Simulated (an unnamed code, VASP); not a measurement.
## Ir in VASP and in the unnamed code

INCAR

```
SYSTEM = Ir
PREC = Accurate
ENCUT = 520
EDIFF = 1E-6
ISMEAR = 0
SIGMA = 0.15
LREAL = .False.
LASPH = .True.
NELM = 80
ALGO = Fast
ISIF = 2
LWAVE = .False.
LCHARG = .False.
GGA = PS
NBANDS = 16
```

KPOINTS

```
regular mesh
0
Gamma
  18 18 12
  0 0 0
```

File POSCAR:

```
Ir
1.0
    2.9714881261      0.0000000000      0.0000000000
   -1.4857440631      2.5733842043      0.0000000000
    0.0000000000      0.0000000000      4.8192732000
Ir
2
Direct
    0.6666666667      0.3333333333      0.7500000000
    0.3333333333      0.6666666667      0.2500000000
```

Input for the unnamed code:

```yaml
crystal:
  lattice:
    - [2.9714881261, 0.0, 0.0]
    - [-1.4857440631, 2.5733842043, 0.0]
    - [0.0, 0.0, 4.8192732]
  atoms:
    - { symbol: Ir, position: [0.6666666667, 0.3333333333, 0.75] }
    - { symbol: Ir, position: [0.3333333333, 0.6666666667, 0.25] }
basis:
  ecutwfc: 420
kpoints:
  mp_grid: { grid: [18, 18, 12] }
hamiltonian:
  xc: pbesol
scf:
  occupations: { method: gaussian, width: 0.15 }
output:
  forces: true
  stress: true
  eigenvalues: true
```

Change from the starting cell: strain +0.080 along x and y, +0.080 along z, atoms carried along.

Alike in both runs: task single point; functional PBEsol; k mesh 18 × 18 × 12; occupations gaussian, width 0.15 eV; no spin polarisation.

|  | VASP | unnamed code |
| --- | --- | --- |
| version | VASP 6.6.1 | unnamed code |
| potentials or method | VASP PAW PBE potentials, release 64 (Ir) | scalar-relativistic, plane waves, PAW |
| plane-wave cutoff (eV) | 520 | 420 |
| valence electrons in the cell | 18 | 34 |

VASP gave:

```
gap on the k mesh at the Fermi level (eV)                     : none
pressure (GPa)                                                : -50.9
traceless stress, the component that is largest in VASP (GPa) : -0.77
```

Q: Which values does the unnamed code return?

A: gap on the k mesh at the Fermi level (eV): none; pressure (GPa): -51.1; traceless stress, the component that is largest in VASP (GPa): -0.78.

VASP's potentials were made for PBE, not for PBEsol. A gap of «none» marks a metal or a gap that the smearing closes. Both programs put the cell under strong tension, so it lies far from rest at this level. The functional is the same, so the differences come from potentials, cutoffs and numerics. VASP's potentials hold 18 valence electrons a cell and the unnamed code's 34, so a difference there can come from the potentials and not from the codes.

Spin-orbit coupling is off throughout. Noted on VASP's run: the cell as given lies far from equilibrium.

Run times:

|  | VASP | unnamed code |
| --- | --- | --- |
| wall time | not given | 8.4 s |
| run on | 1 core | 1 thread |
| processor | AMD EPYC 7R13 (Zen 3) | Arm Neoverse V1 |
| launch command | `mpirun -np 1 vasp_std > vasp.out` | `dft run input.yaml --threads 1 --pin off --max-ram 2560MiB --backend cpu --events-out ev --progress --plain --runs-dir out` |

Each run was timed once on a host shared with other jobs, which can slow it. A time includes anything else that the run computed. The unnamed code was a development build.
